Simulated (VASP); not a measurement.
# Ir (Fm-3m) in VASP: single point with r2SCAN

Aim: the single point of Ir with r2SCAN.

Program: VASP 6.6.1. These are calculated values, not measurements. Logs are shortened: lines on timing, memory, paths and dates and some standing lists are left out, and cuts for length are marked.

### Step 1. The cell of the first run

It takes space group Fm-3m (No. 225, cubic). The conventional cell has a = 3.830 Å, b = 3.830 Å, c = 3.830 Å, α = 90.00°, β = 90.00°, γ = 90.00°. Within 3.6 Å of Ir (site symmetry m-3m) lie 12 Ir at 2.71 Å.

### Step 2. Single point, r2SCAN

POSCAR

```
Ir
1.0
    0.0000000000      1.9150217760      1.9150217760
    1.9150217760      0.0000000000      1.9150217760
    1.9150217760      1.9150217760      0.0000000000
Ir
1
Direct
    0.0000000000      0.0000000000      0.0000000000
```

INCAR.step1

```
PREC = Accurate
ENCUT = 550
ISMEAR = 0
SIGMA = 0.1
LREAL = False
LASPH = True
NELM = 120
NBANDS = 10
GGA = PE
ALGO = Normal
EDIFF = 1E-5
LWAVE = True
LCHARG = False
GGA_COMPAT = False
```

INCAR.step2

```
PREC = Accurate
ENCUT = 550
EDIFF = 1E-6
ISMEAR = 0
SIGMA = 0.1
LREAL = False
LASPH = True
NELM = 120
ALGO = Normal
ISIF = 2
LWAVE = False
LCHARG = False
METAGGA = R2SCAN
LMIXTAU = True
NBANDS = 10
ISTART = 1
GGA_COMPAT = False
```

KPOINTS

```
regular mesh
0
Gamma
  18 18 18
```

Potentials or basis: VASP PAW PBE potentials, release 64 (Ir).

Run with:

```
$ cat potpaw_PBE.64/Ir/POTCAR > POTCAR
$ cp INCAR.step1 INCAR
$ mpirun -np 1 vasp_std > vasp.out
$ cp INCAR.step2 INCAR
$ mpirun -np 1 vasp_std > vasp.out
```

OUTCAR:

```text
PREC = Accurate
   ENCUT = 550
   EDIFF = 1E-6
   ISMEAR = 0
   LREAL = False
   LASPH = True
   NELM = 120
   ISIF = 2
   METAGGA = R2SCAN
   ISTART = 1

 ion  position               nearest neighbor table
   1  0.000  0.000  0.000-

  LATTYP: Found a face centered cubic cell.
 ALAT       =     3.8300435520

  Lattice vectors:

 A1 = (   0.0000000000,   1.9150217760,   1.9150217760)
 A2 = (   1.9150217760,   0.0000000000,   1.9150217760)
 A3 = (   1.9150217760,   1.9150217760,   0.0000000000)

Analysis of symmetry for initial positions (statically):
=====================================================================
 Subroutine PRICEL returns:
 Original cell was already a primitive cell.

 Routine SETGRP: Setting up the symmetry group for a
 face centered cubic supercell.

 Subroutine GETGRP returns: Found 48 space group operations
 (whereof 48 operations were pure point group operations)
 out of a pool of 48 trial point group operations.

The static configuration has the point symmetry O_h .

Analysis of symmetry for dynamics (positions and initial velocities):
=====================================================================
 Subroutine PRICEL returns:
 Original cell was already a primitive cell.

 Routine SETGRP: Setting up the symmetry group for a
 face centered cubic supercell.

 Subroutine GETGRP returns: Found 48 space group operations
 (whereof 48 operations were pure point group operations)
 out of a pool of 48 trial point group operations.

The dynamic configuration has the point symmetry O_h .

 Subroutine INISYM returns: Found 48 space group operations
 (whereof 48 operations are pure point group operations),
 and found     1 'primitive' translations

----------------------------------------------------------------------------------------

                                     Primitive cell

  volume of cell :      14.0460

  direct lattice vectors                    reciprocal lattice vectors
     0.000000000  1.915021776  1.915021776    -0.261093637  0.261093637  0.261093637
     1.915021776  0.000000000  1.915021776     0.261093637 -0.261093637  0.261093637
     1.915021776  1.915021776  0.000000000     0.261093637  0.261093637 -0.261093637

  length of vectors
     2.708249768  2.708249768  2.708249768     0.452227444  0.452227444  0.452227444

  position of ions in fractional coordinates (direct lattice)
     0.000000000  0.000000000  0.000000000

  ion indices of the primitive-cell ions
   primitive index   ion index
                 1           1

----------------------------------------------------------------------------------------

 KPOINTS: regular mesh

Automatic generation of k-mesh.
 Grid dimensions read from file:
 generate k-points for:   18   18   18

 Generating k-lattice:

  Cartesian coordinates                     Fractional coordinates (reciprocal lattice)
    -0.014505202  0.014505202  0.014505202     0.055555556  0.000000000  0.000000000
     0.014505202 -0.014505202  0.014505202     0.000000000  0.055555556  0.000000000
     0.014505202  0.014505202 -0.014505202     0.000000000  0.000000000  0.055555556

  Length of vectors
     0.025123747  0.025123747  0.025123747

  Shift w.r.t. Gamma in fractional coordinates (k-lattice)
     0.000000000  0.000000000  0.000000000

 Subroutine IBZKPT returns following result:
 ===========================================

 Found    195 irreducible k-points:

 Following reciprocal coordinates:
            Coordinates               Weight
  0.000000  0.000000  0.000000      1.000000
  0.055556  0.000000  0.000000      8.000000
  0.111111  0.000000  0.000000      8.000000
  0.166667  0.000000  0.000000      8.000000
  0.222222  0.000000  0.000000      8.000000
  0.277778  0.000000  0.000000      8.000000
[... 16 lines left out ...]
 -0.277778  0.055556  0.000000     24.000000
 -0.222222  0.055556  0.000000     24.000000
 [... further k-points ...]
   k-points           NKPTS =    195   k-points in BZ     NKDIM =    195   number of bands    NBANDS=     10
   number of dos      NEDOS =    301   number of ions     NIONS =      1
   total plane-waves  NPLWV =  13824
   dimension x,y,z NGX =    24 NGY =   24 NGZ =   24
   dimension x,y,z NGXF=    48 NGYF=   48 NGZF=   48
   ions per type =               1
   NGX,Y,Z   is equivalent  to a cutoff of  14.73, 14.73, 14.73 a.u.
   NGXF,Y,Z  is equivalent  to a cutoff of  29.46, 29.46, 29.46 a.u.
 SYSTEM =  unknown system
   PREC   = accura    normal or accurate (medium, high low for compatibility)
   ISTART =      1    job   : 0-new  1-cont  2-samecut
   ICHARG =      0    charge: 1-file 2-atom 10-const
   ISPIN  =      1    spin polarized calculation?
   LNONCOLLINEAR =      F non collinear calculations
   LSORBIT =      F    spin-orbit coupling
   LASPH  =      T    aspherical Exc in radial PAW
   ENCUT  =  550.0 eV  40.42 Ry    6.36 a.u.   5.18  5.18  5.18*2*pi/ulx,y,z
   NELM   =    120;   NELMIN=  2; NELMDL=  0     # of ELM steps
   EDIFF  = 0.1E-05   stopping-criterion for ELM
   LREAL  =      F    real-space projection
   EDIFFG = 0.1E-04   stopping-criterion for IOM
   NSW    =      0    number of steps for IOM
   IBRION =     -1    ionic relax: 0-MD 1-quasi-New 2-CG
   NFREE  =      0    steps in history (QN), initial steepest desc. (CG)
   ISIF   =      2    stress and relaxation
   ISYM   =      2    0-nonsym 1-usesym 2-fastsym
   POTIM  = 0.5000    time-step for ionic-motion
   TEBEG  =    0.0;   TEEND  =   0.0 temperature during run
   PSTRESS=    0.0 pullay stress
   NELECT =       9.0000    total number of electrons
   NUPDOWN=      -1.0000    fix difference up-down
   EMIN   =  10.00;   EMAX   =-10.00  energy-range for DOS
   EFERMI =   0.00;   METHOD = LEGACY
   ISMEAR =     0;   SIGMA  =   0.10  broadening in eV -4-tet -1-fermi 0-gaus
   EFERMI_NEDOS =   21; number of points for ismear=-14 and -15
   IALGO  =     38    algorithm
   IMIX   =      4    mixing-type and parameters
     AMIX     =   0.40;   BMIX     =  1.00
     AMIX_MAG =   1.60;   BMIX_MAG =  1.00
  volume/ion in A,a.u.               =      14.05        94.79
  Fermi-wavevector in a.u.,A,eV,Ry     =   1.411363  2.667089 27.102050  1.991945
  Thomas-Fermi vector in A             =   2.533222
   LORBIT       =      0    0 simple, 1 ext, 2 COOP (PROOUT), +10 PAW based schemes
   METAGGA = R2SCAN    functional components
   LHFCALC =     F    Hartree Fock is set to
   AEXX    =    0.0000 exact exchange contribution
   IVDW    =     0    specifies the selected vdW correction
   LEPSILON=     F    determine dielectric tensor
   LRPA    =     F    only Hartree local field effects (RPA)
 non-spin polarized calculation
 Gauss-broadening in eV      SIGMA  =   0.10
  energy-cutoff  :      550.00
  volume of cell :       14.05
 maximum number of plane-waves:       424
 NGX is ok and might be reduce to    24

 number of electron       9.0000000 magnetization

 Free energy of the ion-electron system (eV)
  ---------------------------------------------------
  ext. energy  EPLUGINS =         0.00000000
  ---------------------------------------------------
  free energy    TOTEN  =       -52.36501048 eV

  energy without entropy =      -52.36015634  energy(sigma->0) =      -52.36258341

 E-fermi :  10.3499     XC(G=0): -15.3778

 val. band max:       10.3393913210   @ k =   0.3333   0.1111   0.0556
 cond. band min:      10.3512834110   @ k =   0.5000   0.2222   0.1111
 fundamental gap:      0.0118920900
 Fermi energy:        10.3498817849

 k-point     1 :       0.0000    0.0000    0.0000
  band No.  band energies     occupation
      1      -1.3068      2.00000
      2       6.2581      2.00000
      3       6.2581      2.00000
      4       6.2581      2.00000
      5       9.0022      2.00000
      6       9.0022      2.00000
      7      25.3882      0.00000
      8      31.2981      0.00000
      9      31.2981      0.00000
     10      31.2981      0.00000

 k-point     2 :       0.0556    0.0000    0.0000
  band No.  band energies     occupation
      1      -1.1619      2.00000
      2       6.1792      2.00000
      3       6.3214      2.00000
      4       6.3214      2.00000
      5       8.9614      2.00000
      6       8.9614      2.00000
      7      25.6375      0.00000
      8      30.5521      0.00000
      9      31.5332      0.00000
     10      31.5332      0.00000

 k-point     3 :       0.1111    0.0000    0.0000
  band No.  band energies     occupation
      1      -0.7424      2.00000
      2       5.9770      2.00000
      3       6.4864      2.00000
      4       6.4864      2.00000
      5       8.8733      2.00000
      6       8.8733      2.00000
      7      26.3215      0.00000
      8      29.0540      0.00000
      9      32.2160      0.00000
     10      32.2160      0.00000

 k-point     4 :       0.1667    0.0000    0.0000
  band No.  band energies     occupation
      1      -0.1009      2.00000
      2       5.7489      2.00000
      3       6.6676      2.00000
      4       6.6676      2.00000
      5       8.8449      2.00000
      6       8.8449      2.00000
      7      27.1182      0.00000
      8      27.5439      0.00000
      9      33.2801      0.00000
     10      33.2801      0.00000
[... 222 lines left out ...]
 k-point    22 :      -0.3333    0.0556    0.0000
  band No.  band energies     occupation
      1       1.8798      2.00000
      2       6.3172      2.00000
      3       6.4599      2.00000
      4       6.8232      2.00000
      5       9.9139      2.00000
      6      10.8611      0.00000
      7      21.6948      0.00000
      8      26.5104      0.00000
      9      32.1388      0.00000
     10      34.3156      0.00000

 k-point    23 :      -0.2778    0.0556    0.0000
  band No.  band energies     occupation
      1       1.5995      2.00000
      2       5.9280      2.00000
      3       6.5508      2.00000
      4       6.6591      2.00000
      5       9.2507      2.00000
      6      10.2106      1.95112
      7      23.6146      0.00000
      8      27.4996      0.00000
      9      33.2214      0.00000
     10      35.3986      0.00000

 k-point    24 :      -0.2222    0.0556    0.0000
  band No.  band energies     occupation
      1       1.0140      2.00000
      2       5.5537      2.00000
      3       6.7159      2.00000
      4       6.8131      2.00000
      5       8.7259      2.00000
      6       9.6302      2.00000
      7      25.3464      0.00000
      8      28.1106      0.00000
      9      33.5097      0.00000
     10      34.8902      0.00000

 [... further k-points ...]

------------------------ aborting loop because EDIFF is reached ----------------------------------------

  FORCE on cell =-STRESS in cart. coord.  units (eV):
  Direction    XX          YY          ZZ          XY          YZ          ZX
  --------------------------------------------------------------------------------------
  -------------------------------------------------------------------------------------
  Total        0.6114988      0.6114988      0.6114988     -0.0000000      0.0000000      0.0000000
  in kB       69.7517423     69.7517423     69.7517423     -0.0000000      0.0000000      0.0000000
  external PRESSURE =      69.7517423 kB  Pullay stress =       0.0000000 kB

 VOLUME and BASIS-vectors are now :
 -----------------------------------------------------------------------------
  energy-cutoff  :      550.00
  volume of cell :       14.05
      direct lattice vectors                 reciprocal lattice vectors
     0.000000000  1.915021776  1.915021776    -0.261093637  0.261093637  0.261093637
     1.915021776  0.000000000  1.915021776     0.261093637 -0.261093637  0.261093637
     1.915021776  1.915021776  0.000000000     0.261093637  0.261093637 -0.261093637

 POSITION                                       TOTAL-FORCE (eV/Angst)
 -----------------------------------------------------------------------------------
      0.00000      0.00000      0.00000         0.000000      0.000000      0.000000
 -----------------------------------------------------------------------------------
    total drift:                                0.000000     -0.000000     -0.000000

  FREE ENERGIE OF THE ION-ELECTRON SYSTEM (eV)
  ---------------------------------------------------
  free  energy   TOTEN  =       -52.3650104847 eV

  energy  without entropy=      -52.3601563436  energy(sigma->0) =      -52.36258341
```

It took 71 s on 1 thread of Intel Xeon 8481C, shared host; peak memory 0.17 GiB.

Results:

- Free energy: -52.3650 eV
- Pressure: 7.0 GPa
- Band gap on the k mesh: zero (an odd number of electrons rules out a gap without spin polarisation)

Caveat: the cell stands under pressure; the PAW data sets were made with another functional, which shifts forces and pressure a little; spin-orbit coupling is left out, which moves the levels of the heavy elements.
